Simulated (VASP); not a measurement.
Write the native input for VASP 6.6.1 that does the following.

- Task: relaxation of cell and atoms
- Functional: PBE
- Potentials or basis: VASP PAW PBE potentials, release 64 (C, Si)
- Cutoff: 600 eV
- k mesh: 12 × 12 × 4
- Occupations: fermi-dirac, width 0.02 eV
- Spin: no spin polarisation
- Dipole correction: no
- Further INCAR settings: ALGO = Normal; EDIFF = 1e-07; IBRION = 2; EDIFFG = -0.005; NSW = 80; ISIF = 3

The structure of SiC2 lies in POSCAR:

```
SiC2
1.0
    2.8631813438      0.0000000000      0.0000000000
   -1.4315906719      2.4795877794      0.0000000000
    0.0000000000      0.0000000000      7.0133333333
C Si
4 2
Direct
    0.0000000000      0.0000000000      0.0000000000
    0.6666666667      0.3333333333      0.6666666667
    0.3333333333      0.6666666667      0.3333333333
    0.6666666667      0.3333333333      0.9166666667
    0.3333333333      0.6666666667      0.5833333333
    0.0000000000      0.0000000000      0.2500000000
```

These files were run (other wordings do the same):

INCAR

```
SYSTEM = SiC2
PREC = Accurate
ENCUT = 600
EDIFF = 1E-7
ISMEAR = -1
SIGMA = 0.02
LREAL = .False.
LASPH = .True.
NELM = 100
ALGO = Normal
ISIF = 3
LWAVE = .False.
LCHARG = .False.
GGA = PE
IBRION = 2
NSW = 80
EDIFFG = -0.005
```

KPOINTS

```
Automatic mesh
0
Gamma
  12 12 4
  0 0 0
```

Potentials or basis: VASP PAW PBE potentials, release 64 (C, Si).

Launch:

```sh
$ cat potpaw_PBE.64/C/POTCAR potpaw_PBE.64/Si/POTCAR > POTCAR
$ mpirun -np 1 vasp_std > vasp.out
```

It gave:

* Relaxed volume: 9.00 Å³/atom
* Relaxed cell: a = 2.941 Å, b = 2.941 Å, c = 7.211 Å, α = 90.00°, β = 90.00°, γ = 120.00°
* Space group after relaxing (to 0.1 Å): P3m1 (No. 156)
* Energy gained by relaxing: 207.9 meV/atom
* Ionic steps: 14
* Pressure after relaxing: 0.0 GPa
* Largest force after relaxing: 0.004 eV/Å
* Band gap on the k mesh: 1.30 eV (least direct gap 2.89 eV)

Wall time 5.4 min on 1 thread of Intel(R) Xeon(R) Platinum 8488C (Sapphire Rapids) (shared host), peak memory 0.2 GiB.
